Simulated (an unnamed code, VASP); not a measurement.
## Two plane-wave programs on LiHg2

```
Li Hg
1.0
     0.00000    3.97494    3.97494
     3.97494    0.00000    3.97494
     3.97494    3.97494    0.00000
Li Hg
2 4
Cartesian
  0.0000 0.0000 0.0000
  1.9875 1.9875 1.9875
  4.9687 4.9687 4.9687
  4.9687 2.9812 2.9812
  2.9812 2.9812 4.9687
  2.9812 4.9687 2.9812
```

Alike in both runs: task relaxation of cell and atoms; functional PBE; k mesh 4 × 4 × 4; occupations gaussian, width 0.1 eV; no spin polarisation.

```csv
,VASP,unnamed code
version,VASP 6.6.1,unnamed code
potentials or method,"VASP PAW PBE potentials, release 64 (Li_sv, Hg), cutoff 600 eV","scalar-relativistic, plane waves, PAW"
valence electrons in the cell,54,86
```

```csv
,VASP,unnamed code,unnamed code less VASP
"gap on the k mesh at the Fermi level, each at its own relaxed structure (eV)",none,none,-
relaxed volume (Å³/atom),25.05,24.63,-0.413
relaxed cell length with the largest relative difference (Å),5.968,5.935,-0.0330
```

A gap of «none» marks a metal or a gap that the smearing closes. VASP's potentials hold 54 valence electrons a cell and the unnamed code's 86, so a difference there can come from the potentials and not from the codes.

Spin-orbit coupling is off throughout. Noted on VASP's run: the cutoff is short for stress, so the pressure is rough; the volume moved by over 15 %.

How long it took:

|  | VASP | unnamed code |
| --- | --- | --- |
| wall time | not given | 16 s |
| run on | 1 core | 1 thread |
| processor | Intel Xeon Platinum 8488C (Sapphire Rapids) | Arm Neoverse V1 |
| launch command | `mpirun -np 1 vasp_std > vasp.out` | `dft run input.yaml --threads 1 --pin off --max-ram 2560MiB --backend cpu --events-out ev --progress --plain --runs-dir out` |

Each run was timed once on a shared host, so it is rough. The unnamed code's time covers its whole relaxation, of 4 steps. The unnamed code was a development build. These times show the scale of the cost.
